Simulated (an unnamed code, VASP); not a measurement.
**Two plane-wave programs on In3Cu**

```xyz
4
Lattice="4.4828 0.0000 0.0000 0.0000 4.4828 0.0000 0.0000 0.0000 4.4828" Properties=species:S:1:pos:R:3 pbc="T T T"
In    0.0000    2.2414    2.2414
In    2.2414    0.0000    2.2414
In    2.2414    2.2414    0.0000
Cu    0.0000    0.0000    0.0000
```

Alike in both runs: task single point; functional PBE; k mesh 4 × 4 × 4; no spin polarisation.

```csv
,VASP,unnamed code
version,VASP 6.6.1,unnamed code
potentials or method,"VASP PAW PBE potentials, release 64 (In_d, Cu)","scalar-relativistic, plane waves, PAW"
plane-wave cutoff (eV),600,420
occupations,tetrahedron,tetrahedron-uncorrected
valence electrons in the cell,50,58
```

```tsv
	VASP	unnamed code	unnamed code less VASP
gap on the k mesh at the Fermi level (eV)	none	none	-
pressure (GPa)	2.1	1.9	-0.21
```

A gap of «none» marks a metal or a gap that the smearing closes. VASP's potentials hold 50 valence electrons a cell and the unnamed code's 58, so a difference there can come from the potentials and not from the codes. The unnamed code's warnings: band table not solved further.

Cost of the runs:

- unnamed code: 2.9 s of wall time on 1 thread (processor not recorded), started by `dft run input.yaml --threads 1 --pin off --max-ram 1331MiB --backend cpu --events-out ev --progress --plain --runs-dir out`.

Each run was timed once on a host shared with other jobs, which can slow it. A time includes anything else that the run computed. The unnamed code was a development build.
